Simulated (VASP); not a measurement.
# InP (F-43m) in VASP: notebook

The runs below take InP through single point, with LDA.

All numbers are computed with VASP 6.6.1; they aren't measurements. Logs are shortened: lines on timing, memory, paths and dates and some standing lists are left out, and cuts for length are marked.

### Step 1. The cell of the first run

The structure is cubic, space group F-43m (No. 216). Conventional cell: a = 5.827 Å, b = 5.827 Å, c = 5.827 Å, α = 90.00°, β = 90.00°, γ = 90.00°. In (site symmetry -43m) has 4 P at 2.52 Å within 3.3 Å. P (site symmetry -43m) has 4 In at 2.52 Å within 3.3 Å.

### Step 2. Single point, LDA

File INCAR:

```
SYSTEM = InP
  PREC = Accurate
  ENCUT = 500
  EDIFF = 1E-6
  ISMEAR = 0
  SIGMA = 0.02
  LREAL = .False.
  LASPH = .True.
  NELM = 120
  ALGO = Normal
  ISIF = 2
  LWAVE = .False.
  LCHARG = .False.
  GGA = CA
  NBANDS = 16
  GGA_COMPAT = .False.
```

File KPOINTS:

```
regular mesh
0
Gamma
  10 10 10
  0 0 0
```

File POSCAR:

```
InP
1.0
    0.0000000000      2.9134982473      2.9134982473
    2.9134982473      0.0000000000      2.9134982473
    2.9134982473      2.9134982473      0.0000000000
In P
1 1
Direct
    0.0000000000      0.0000000000      0.0000000000
    0.7500000000      0.7500000000      0.7500000000
```

Potentials or basis: VASP PAW LDA potentials, release 64 (In_d, P).

Started as:

```bash
> cat potpaw_LDA.64/In_d/POTCAR potpaw_LDA.64/P/POTCAR > POTCAR
> mpirun -np 1 vasp_std > vasp.out
```

OUTCAR:

```text
SYSTEM = InP
   PREC = Accurate
   ENCUT = 500
   EDIFF = 1E-6
   ISMEAR = 0
   LREAL = .False.
   LASPH = .True.
   NELM = 120
   ISIF = 2
   GGA = CA

 ion  position               nearest neighbor table
   1  0.000  0.000  0.000-   2 2.52   2 2.52   2 2.52   2 2.52
   2  0.750  0.750  0.750-   1 2.52   1 2.52   1 2.52   1 2.52

  LATTYP: Found a face centered cubic cell.
 ALAT       =     5.8269964946

  Lattice vectors:

 A1 = (   0.0000000000,   2.9134982473,   2.9134982473)
 A2 = (   2.9134982473,   0.0000000000,   2.9134982473)
 A3 = (   2.9134982473,   2.9134982473,   0.0000000000)

Analysis of symmetry for initial positions (statically):
=====================================================================
 Subroutine PRICEL returns:
 Original cell was already a primitive cell.

 Routine SETGRP: Setting up the symmetry group for a
 face centered cubic supercell.

 Subroutine GETGRP returns: Found 24 space group operations
 (whereof 24 operations were pure point group operations)
 out of a pool of 48 trial point group operations.

The static configuration has the point symmetry T_d .

Analysis of symmetry for dynamics (positions and initial velocities):
=====================================================================
 Subroutine PRICEL returns:
 Original cell was already a primitive cell.

 Routine SETGRP: Setting up the symmetry group for a
 face centered cubic supercell.

 Subroutine GETGRP returns: Found 24 space group operations
 (whereof 24 operations were pure point group operations)
 out of a pool of 48 trial point group operations.

The dynamic configuration has the point symmetry T_d .

 Subroutine INISYM returns: Found 24 space group operations
 (whereof 24 operations are pure point group operations),
 and found     1 'primitive' translations

----------------------------------------------------------------------------------------

                                     Primitive cell

  volume of cell :      49.4623

  direct lattice vectors                    reciprocal lattice vectors
     0.000000000  2.913498247  2.913498247    -0.171614999  0.171614999  0.171614999
     2.913498247  0.000000000  2.913498247     0.171614999 -0.171614999  0.171614999
     2.913498247  2.913498247  0.000000000     0.171614999  0.171614999 -0.171614999

  length of vectors
     4.120308735  4.120308735  4.120308735     0.297245898  0.297245898  0.297245898

  position of ions in fractional coordinates (direct lattice)
     0.000000000  0.000000000  0.000000000
     0.750000000  0.750000000  0.750000000

  ion indices of the primitive-cell ions
   primitive index   ion index
                 1           1
                 2           2

----------------------------------------------------------------------------------------

 KPOINTS: regular mesh

Automatic generation of k-mesh.
 Grid dimensions read from file:
 generate k-points for:   10   10   10

 Generating k-lattice:

  Cartesian coordinates                     Fractional coordinates (reciprocal lattice)
    -0.017161500  0.017161500  0.017161500     0.100000000  0.000000000  0.000000000
     0.017161500 -0.017161500  0.017161500     0.000000000  0.100000000  0.000000000
     0.017161500  0.017161500 -0.017161500     0.000000000  0.000000000  0.100000000

  Length of vectors
     0.029724590  0.029724590  0.029724590

  Shift w.r.t. Gamma in fractional coordinates (k-lattice)
     0.000000000  0.000000000  0.000000000

 Subroutine IBZKPT returns following result:
 ===========================================

 Found     47 irreducible k-points:

 Following reciprocal coordinates:
            Coordinates               Weight
  0.000000  0.000000  0.000000      1.000000
  0.100000  0.000000  0.000000      8.000000
  0.200000  0.000000  0.000000      8.000000
  0.300000  0.000000  0.000000      8.000000
  0.400000  0.000000  0.000000      8.000000
  0.500000  0.000000  0.000000      4.000000
[... 16 lines left out ...]
  0.300000  0.300000  0.000000      6.000000
  0.400000  0.300000  0.000000     24.000000
 [... further k-points ...]
   k-points           NKPTS =     47   k-points in BZ     NKDIM =     47   number of bands    NBANDS=     16
   number of dos      NEDOS =    301   number of ions     NIONS =      2
   total plane-waves  NPLWV =  27000
   dimension x,y,z NGX =    30 NGY =   30 NGZ =   30
   dimension x,y,z NGXF=    60 NGYF=   60 NGZF=   60
   ions per type =               1   1
   NGX,Y,Z   is equivalent  to a cutoff of  12.10, 12.10, 12.10 a.u.
   NGXF,Y,Z  is equivalent  to a cutoff of  24.21, 24.21, 24.21 a.u.
 SYSTEM =  InP
   PREC   = accura    normal or accurate (medium, high low for compatibility)
   ISTART =      0    job   : 0-new  1-cont  2-samecut
   ICHARG =      2    charge: 1-file 2-atom 10-const
   ISPIN  =      1    spin polarized calculation?
   LNONCOLLINEAR =      F non collinear calculations
   LSORBIT =      F    spin-orbit coupling
   LASPH  =      T    aspherical Exc in radial PAW
   ENCUT  =  500.0 eV  36.75 Ry    6.06 a.u.   7.51  7.51  7.51*2*pi/ulx,y,z
   NELM   =    120;   NELMIN=  2; NELMDL= -5     # of ELM steps
   EDIFF  = 0.1E-05   stopping-criterion for ELM
   LREAL  =      F    real-space projection
   EDIFFG = 0.1E-04   stopping-criterion for IOM
   NSW    =      0    number of steps for IOM
   IBRION =     -1    ionic relax: 0-MD 1-quasi-New 2-CG
   NFREE  =      0    steps in history (QN), initial steepest desc. (CG)
   ISIF   =      2    stress and relaxation
   ISYM   =      2    0-nonsym 1-usesym 2-fastsym
   POTIM  = 0.5000    time-step for ionic-motion
   TEBEG  =    0.0;   TEEND  =   0.0 temperature during run
   PSTRESS=    0.0 pullay stress
   NELECT =      18.0000    total number of electrons
   NUPDOWN=      -1.0000    fix difference up-down
   EMIN   =  10.00;   EMAX   =-10.00  energy-range for DOS
   EFERMI =   0.00;   METHOD = LEGACY
   ISMEAR =     0;   SIGMA  =   0.02  broadening in eV -4-tet -1-fermi 0-gaus
   EFERMI_NEDOS =   21; number of points for ismear=-14 and -15
   IALGO  =     38    algorithm
   IMIX   =      4    mixing-type and parameters
     AMIX     =   0.40;   BMIX     =  1.00
     AMIX_MAG =   1.60;   BMIX_MAG =  1.00
  volume/ion in A,a.u.               =      24.73       166.89
  Fermi-wavevector in a.u.,A,eV,Ry     =   1.168802  2.208715 18.586890  1.366098
  Thomas-Fermi vector in A             =   2.305284
   LORBIT       =      0    0 simple, 1 ext, 2 COOP (PROOUT), +10 PAW based schemes
   GGA     = CA    functional components
   LHFCALC =     F    Hartree Fock is set to
   AEXX    =    0.0000 exact exchange contribution
   IVDW    =     0    specifies the selected vdW correction
   LEPSILON=     F    determine dielectric tensor
   LRPA    =     F    only Hartree local field effects (RPA)
 non-spin polarized calculation
 Gauss-broadening in eV      SIGMA  =   0.02
  energy-cutoff  :      500.00
  volume of cell :       49.46
 maximum number of plane-waves:      1279
   NGX = 15   NGY = 15   NGZ = 15

 number of electron      18.0000011 magnetization

 Free energy of the ion-electron system (eV)
  ---------------------------------------------------
  ext. energy  EPLUGINS =         0.00000000
  ---------------------------------------------------
  free energy    TOTEN  =        -9.67415668 eV

  energy without entropy =       -9.67415668  energy(sigma->0) =       -9.67415668

 E-fermi :   5.3043     XC(G=0):  -9.6864

 val. band max:        5.2027902303   @ k =   0.0000   0.0000   0.0000
 cond. band min:       5.8084162384   @ k =   0.0000   0.0000   0.0000
 fundamental gap:      0.6056260081
 Fermi energy:         5.3043186673

 k-point     1 :       0.0000    0.0000    0.0000
  band No.  band energies     occupation
      1      -9.0210      2.00000
      2      -9.0210      2.00000
      3      -9.0210      2.00000
      4      -8.8570      2.00000
      5      -8.8570      2.00000
      6      -6.4640      2.00000
[... 8 lines left out ...]
     15      14.6821      0.00000
     16      14.6821      0.00000

 k-point     2 :       0.1000    0.0000    0.0000
  band No.  band energies     occupation
      1      -9.0345      2.00000
      2      -9.0157      2.00000
      3      -9.0157      2.00000
      4      -8.8571      2.00000
      5      -8.8571      2.00000
      6      -6.3450      2.00000
[... 8 lines left out ...]
     15      14.1452      0.00000
     16      14.1546      0.00000

 k-point     3 :       0.2000    0.0000    0.0000
  band No.  band energies     occupation
      1      -9.0682      2.00000
      2      -9.0030      2.00000
      3      -9.0030      2.00000
      4      -8.8560      2.00000
      5      -8.8560      2.00000
      6      -6.0023      2.00000
[... 8 lines left out ...]
     15      13.7036      0.00000
     16      14.3831      0.00000

 k-point     4 :       0.3000    0.0000    0.0000
  band No.  band energies     occupation
      1      -9.1074      2.00000
      2      -8.9898      2.00000
      3      -8.9898      2.00000
      4      -8.8518      2.00000
      5      -8.8518      2.00000
      6      -5.4867      2.00000
[... 8 lines left out ...]
     15      13.9961      0.00000
     16      13.9961      0.00000
[... 324 lines left out ...]
 k-point    22 :      -0.2000    0.2000    0.0000
  band No.  band energies     occupation
      1      -9.1179      2.00000
      2      -8.9809      2.00000
      3      -8.9796      2.00000
      4      -8.8625      2.00000
      5      -8.8484      2.00000
      6      -5.3129      2.00000
[... 8 lines left out ...]
     15      15.4120      0.00000
     16      16.4462      0.00000

 k-point    23 :       0.3000    0.3000    0.0000
  band No.  band energies     occupation
      1      -9.1589      2.00000
      2      -8.9486      2.00000
      3      -8.9486      2.00000
      4      -8.8922      2.00000
      5      -8.8322      2.00000
      6      -5.1635      2.00000
[... 8 lines left out ...]
     15      15.4173      0.00000
     16      18.0395      0.00000

 k-point    24 :       0.4000    0.3000    0.0000
  band No.  band energies     occupation
      1      -9.1794      2.00000
      2      -8.9389      2.00000
      3      -8.9351      2.00000
      4      -8.8962      2.00000
      5      -8.8283      2.00000
      6      -4.7221      2.00000
[... 8 lines left out ...]
     15      15.8383      0.00000
     16      17.9069      0.00000

 [... further k-points ...]

------------------------ aborting loop because EDIFF is reached ----------------------------------------

  FORCE on cell =-STRESS in cart. coord.  units (eV):
  Direction    XX          YY          ZZ          XY          YZ          ZX
  --------------------------------------------------------------------------------------
  -------------------------------------------------------------------------------------
  Total        0.0042176      0.0042176      0.0042176      0.0000000     -0.0000000     -0.0000000
  in kB        0.1366160      0.1366160      0.1366160      0.0000000     -0.0000000     -0.0000000
  external PRESSURE =       0.1366160 kB  Pullay stress =       0.0000000 kB

 VOLUME and BASIS-vectors are now :
 -----------------------------------------------------------------------------
  energy-cutoff  :      500.00
  volume of cell :       49.46
      direct lattice vectors                 reciprocal lattice vectors
     0.000000000  2.913498247  2.913498247    -0.171614999  0.171614999  0.171614999
     2.913498247  0.000000000  2.913498247     0.171614999 -0.171614999  0.171614999
     2.913498247  2.913498247  0.000000000     0.171614999  0.171614999 -0.171614999

 POSITION                                       TOTAL-FORCE (eV/Angst)
 -----------------------------------------------------------------------------------
      0.00000      0.00000      0.00000         0.000000     -0.000000     -0.000000
      4.37025      4.37025      4.37025        -0.000000      0.000000      0.000000
 -----------------------------------------------------------------------------------
    total drift:                                0.000000      0.000000      0.000000

  FREE ENERGIE OF THE ION-ELECTRON SYSTEM (eV)
  ---------------------------------------------------
  free  energy   TOTEN  =        -9.6741566795 eV

  energy  without entropy=       -9.6741566795  energy(sigma->0) =       -9.67415668
```

It took 28 s on 1 thread of Intel Xeon 8481C, shared host; peak memory 0.17 GiB.

Results:

```
Free energy            : -9.6742 eV
Pressure               : 0.0 GPa
Band gap on the k mesh : 0.61 eV
```

Caveat: semilocal functionals underestimate gaps, and a narrow one can read as zero; spin-orbit coupling is left out, which moves the levels of the heavy elements.

### Step 3. Single point, LDA

File INCAR:

```
PREC     = Accurate       # precision mode
ENCUT    = 500            # plane-wave cutoff, eV
EDIFF    = 1E-6           # SCF threshold, eV
ISMEAR   = 0              # smearing method
SIGMA    = 0.02           # smearing width, eV
LREAL    = F              # projectors in reciprocal space
LASPH    = T              # aspherical terms in the spheres
NELM     = 120            # most SCF steps
ALGO     = Normal         # electronic algorithm
ISIF     = 2              # what is computed and relaxed
LWAVE    = F              # write WAVECAR
LCHARG   = F              # write CHGCAR
NBANDS   = 16             # bands
GGA_COMPAT= F
```

File KPOINTS:

```
Automatic mesh
0
Gamma
  10 10 10
```

POSCAR is that of step 2.

Potentials or basis: VASP PAW LDA potentials, release 64 (In_d, P).

Started as:

```bash
> cat potpaw_LDA.64/In_d/POTCAR potpaw_LDA.64/P/POTCAR > POTCAR
> mpirun -np 1 vasp_std > vasp.out
```

Run time: 31 s. Hardware: 1 thread of Intel Xeon 8481C, shared host; peak memory 0.17 GiB.

The run converged. Its results:

```yaml
Free_energy: -9.6742 eV
Pressure: 0.0 GPa
Band_gap_on_the_k_mesh: 0.61 eV
```

Levels at points of the mesh, in eV from the valence-band top:
| k point | band 7 | band 8 | band 9 | band 10 | band 11 | band 12 |
| --- | --- | --- | --- | --- | --- | --- |
| (0.00, 0.00, 0.00) | 0.00 | 0.00 | 0.00 | 0.61 | 3.96 | 3.96 |
| (0.50, 0.00, 0.00) | -5.92 | -1.02 | -1.02 | 1.37 | 4.71 | 4.71 |
| (0.50, 0.50, 0.00) | -5.94 | -2.42 | -2.42 | 1.57 | 2.12 | 9.10 |

Caveat: semilocal functionals underestimate gaps, and a narrow one can read as zero; spin-orbit coupling is left out, which moves the levels of the heavy elements.
